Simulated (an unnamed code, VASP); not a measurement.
## One calculation of Fe, two programs

```
Fe
1.0
     0.00000    1.78450    1.78450
     3.56900    0.00000    3.56900
     1.78450    1.78450    0.00000
Fe
2
Direct
  0.00000 0.00000 0.00000
  0.00000 0.50000 0.00000
```

Change from the starting cell: moments ++ scaled by 1.4, plain SCF.

Alike in both runs: task single point; functional r2SCAN; k mesh 12 × 6 × 12; occupations fermi-dirac, width 0.1 eV; collinear spin.

|  | VASP | unnamed code |
| --- | --- | --- |
| version | VASP 6.6.1 | unnamed code |
| potentials or method | VASP PAW PBE potentials, release 64 (Fe) | PAW, plane waves, scalar-relativistic |
| plane-wave cutoff (eV) | 520 | 500 |
| valence electrons in the cell | 16 | 32 |

The unnamed code gave:

```
pressure (GPa)                                                : 12.8
net moment per atom (μB)                                      : 2.74
size of the moment on the site where the two differ most (μB) : 2.84
```

**Question.** Which values does VASP return?

**Answer.** Pressure (GPa): 12.5; net moment per atom (μB): 2.73; size of the moment on the site where the two differ most (μB): 2.77.

VASP's potentials were made for PBE, not for r2SCAN. Site moments also hang on the region over which each program counts them. VASP's potentials hold 16 valence electrons a cell and the unnamed code's 32, so a difference there can come from the potentials and not from the codes. The unnamed code's warnings: stability check not made.
